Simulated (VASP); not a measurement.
Set up this calculation in VASP 6.6.1, as the native input.

* Task: single point
* Functional: PBE
* Potentials or basis: VASP PAW PBE potentials, release 64 (Zn, O)
* Cutoff: 520 eV
* k mesh: 3 × 4 × 3
* Occupations: fermi-dirac, width 0.05 eV
* Spin: no spin polarisation
* Dipole correction: no
* Further INCAR settings: ALGO = Normal; EDIFF = 1e-07; NBANDS = 46

The structure of ZnO lies in POSCAR:

```
ZnO
1.0
    4.9623180000      2.8638550000      0.0025920000
   -1.6540370000      2.8637360000     -0.0076320000
    0.0081820000     -0.0093810000      5.3110150000
Zn O
4 4
Direct
    0.1636761357      0.5400665644      0.0289715882
    0.6562692488      0.9480095939      0.9824295656
    0.3496515782      0.9972950700      0.5284313938
    0.8294842142      0.4664988006      0.5205120482
    0.1530900956      0.5478406115      0.4160235492
    0.6587201103     -0.0246773218      0.3731528267
    0.3338911344      0.0412526219      0.9141257169
    0.8403007023      0.4431519521      0.8841878768
```

One way to write it, as run:

INCAR

```
SYSTEM = ZnO
PREC = Accurate ; ENCUT = 520
EDIFF = 1E-7 ; ISMEAR = -1
SIGMA = 0.05 ; LREAL = .FALSE.
LASPH = .TRUE. ; NELM = 100
ALGO = Normal ; ISIF = 2
LWAVE = .FALSE. ; LCHARG = .TRUE.
GGA = PE ; LELF = .TRUE.
LVHAR = .TRUE. ; NBANDS = 46
```

KPOINTS

```
Automatic mesh
0
G
  3 4 3
  0 0 0
```

Potentials or basis: VASP PAW PBE potentials, release 64 (Zn, O).

Run with:

```sh
$ cat potpaw_PBE.64/Zn/POTCAR potpaw_PBE.64/O/POTCAR > POTCAR
$ mpirun -np 1 vasp_std > vasp.out
```

Results of the run:

```json
{
  "Pressure": "-1.4 GPa",
  "Largest force": "1.313 eV/Å",
  "Band gap on the k mesh": "0.63 eV, direct"
}
```

Caveat: the k points lie up to 0.47 Å⁻¹ apart; forces of over 1 eV/Å act on the atoms, so gaps and moduli don't describe the material at rest.

It took 60 s on 1 thread of Intel(R) Xeon(R) 6975P-C (Granite Rapids), on a shared host, peak memory 0.23 GiB.
